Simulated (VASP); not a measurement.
Crystal: ZnO5.

```
Zn O
1.0
     0.00000    3.22704    3.22704
     3.22704    0.00000    3.22704
     3.22704    3.22704    0.00000
Zn O
1 5
Cartesian
  0.0000 0.0000 0.0000
  1.6135 1.6135 1.6135
  4.0338 2.4203 2.4203
  4.0338 4.0338 4.0338
  2.4203 4.0338 2.4203
  2.4203 2.4203 4.0338
```

The cell was generated, and may not be a known phase.

```yaml
Program: VASP 6.6.1
Task: relaxation of cell and atoms
Functional: PBE
Potentials_or_basis: VASP PAW PBE potentials, release 64 (Zn, O)
Cutoff: 600 eV
k_mesh: 4 × 4 × 4
Occupations: gaussian, width 0.2 eV
Spin: no spin polarisation
```

At the start: pressure -17.0 GPa; volume 11.20 Å³/atom.

Q: Where does the relaxation end?

A: Over 6 steps the energy falls by 142.7 meV/atom and the volume is 9.00 Å³/atom (-19.7 %); space group F-43m (No. 216, to 0.1 Å) before and after.

The path:
| step | energy change (eV) | largest force (eV/Å) | pressure (GPa) | volume (Å³) |
| --- | --- | --- | --- | --- |
| 1 | 0.0000 | 0.0000 | -16.95 | 67.21 |
| 2 | -0.8170 | 0.0893 | -4.67 | 56.33 |
| 3 | -0.8495 | 0.1137 | -0.34 | 54.32 |
| 4 | -0.8496 | 0.1168 | 0.23 | 54.08 |
| 5 | -0.8521 | 0.0967 | 0.26 | 54.05 |
| 6 | -0.8564 | 0.0276 | 0.42 | 53.99 |

Final structure:
```xyz
6
Lattice="0.0000 2.9998 2.9998 2.9998 0.0000 2.9998 2.9998 2.9998 0.0000" Properties=species:S:1:pos:R:3 pbc="T T T"
Zn    2.9998    2.9998    0.0000
O     1.4999    1.4999    1.4999
O     3.7361    2.2634    2.2634
O     3.7361    3.7361    3.7361
O     2.2634    3.7361    2.2634
O     2.2634    2.2634    3.7361
```

Caveat: the k points lie up to 0.45 Å⁻¹ apart in the final cell, too coarse for converged energies and pressures of a metal; the volume moved by over 15 % at a fixed basis, so the end points are rough.

The PBE cell relaxation behind this (6 atoms in its input) took 2.3 min (wall time) on one MPI rank of Intel Xeon (Emerald Rapids). Command: `mpirun -np 1 vasp_std > vasp.out`. The host was shared with other jobs.
